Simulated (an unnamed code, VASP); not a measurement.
LiSc2: VASP beside the unnamed code

Contents of INCAR:

```
  PREC = Accurate
  ENCUT = 520
  EDIFF = 1E-6
  ISMEAR = 0
  SIGMA = 0.1
  LREAL = F
  LASPH = T
  NELM = 80
  ALGO = Normal
  ISIF = 2
  LWAVE = F
  LCHARG = T
  GGA = PE
  LELF = T
  LVHAR = T
  NBANDS = 20
```

KPOINTS

```
regular mesh
0
Gamma
  6 6 6
```

POSCAR

```
LiSc2
1.0
    1.7118382727      0.9883302875      5.1701894938
   -1.7118382727      0.9883302875      5.1701894938
    0.0000000000     -1.9766605751      5.1701894938
Li Sc
1 2
Direct
    0.0000000000      0.0000000000      0.0000000000
    0.7500000000      0.7500000000      0.7500000000
    0.2500000000      0.2500000000      0.2500000000
```

Input for the unnamed code:

```yaml
crystal:
  lattice:
    - [1.7118382727, 0.9883302875, 5.1701894938]
    - [-1.7118382727, 0.9883302875, 5.1701894938]
    - [0.0, -1.9766605751, 5.1701894938]
  atoms:
    - { symbol: Li, position: [0.0, 0.0, 0.0] }
    - { symbol: Sc, position: [0.75, 0.75, 0.75] }
    - { symbol: Sc, position: [0.25, 0.25, 0.25] }
basis:
  ecutwfc: 420
kpoints:
  mp_grid: { grid: [6, 6, 6] }
hamiltonian:
  xc: pbe
scf:
  occupations: { method: gaussian, width: 0.1 }
  lower_state_search: "off"
output:
  forces: true
  stress: true
  eigenvalues: true
```

Alike in both runs: task single point; functional PBE; k mesh 6 × 6 × 6; occupations gaussian, width 0.1 eV; no spin polarisation.

|  | VASP | unnamed code |
| --- | --- | --- |
| version | VASP 6.6.1 | unnamed code |
| potentials or method | VASP PAW PBE potentials, release 64 (Li_sv, Sc_sv) | scalar-relativistic, plane waves, PAW |
| plane-wave cutoff (eV) | 520 | 420 |
| valence electrons in the cell | 25 | 25 |

```csv
,VASP,unnamed code,unnamed code less VASP
gap on the k mesh at the Fermi level (eV),none,none,-
rms of the force components (eV/Å),1.464,1.456,-0.0085
```

Atom by atom the forces differ by 0.009 eV/Å (rms over components). A gap of «none» marks a metal or a gap that the smearing closes. The functional is the same, so the differences come from potentials, cutoffs and numerics.

Noted on VASP's run: the cutoff is under 1.25 times that of the potentials, so the pressure is a little rough.

How long it took:

- unnamed code: 1.5 s of wall time on 1 thread of an Arm Neoverse V1, started by `dft run input.yaml --threads 1 --pin off --max-ram 2560MiB --backend cpu --events-out ev --progress --plain --runs-dir out`.

Each time is that of a single run on a host shared with other jobs, which can slow it. A time includes anything else that the run computed. The unnamed code was a development build. These times show the scale of the cost.
